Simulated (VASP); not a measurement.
Ni, 1 atom in the cell. It takes space group Pm-3m (No. 221, cubic). The conventional cell has a = 2.394 Å, b = 2.394 Å, c = 2.394 Å, α = 90.00°, β = 90.00°, γ = 90.00°. Ni (site symmetry m-3m) has 6 Ni at 2.39 Å within 3.2 Å. This isn't the form of Ni at room conditions, which is fcc.

| Quantity | Value |
| --- | --- |
| Program | VASP 6.6.1 |
| Task | single point |
| Functional | r2SCAN |
| Potentials or basis | VASP PAW PBE potentials, release 64 (Ni) |
| Cutoff | 520 eV |
| k mesh | 15 × 15 × 15 |
| Occupations | fermi-dirac, width 0.05 eV |
| Spin | collinear spin, ferromagnetic start |
| Starting moments | [0.884] μB |
| Dipole correction | no |
| Further INCAR settings | ALGO = Normal; EDIFF = 1e-06; NBANDS = 15 |

Potentials or basis: VASP PAW PBE potentials, release 64 (Ni).

Launch:

```sh
$ cat potpaw_PBE.64/Ni/POTCAR > POTCAR
$ cp INCAR.step1 INCAR
$ mpirun -np 1 vasp_std > vasp.out
$ cp INCAR.step2 INCAR
$ mpirun -np 1 vasp_std > vasp.out
```

Hardware: 1 thread of AMD EPYC 9R45 96-Core Processor (Zen 5) (shared host).

Question: Estimate the wall time of this run.

Answer: Wall time 97 s on 1 thread of AMD EPYC 9R45 96-Core Processor (Zen 5) (shared host), peak memory 0.12 GiB. Counts: k points 120.
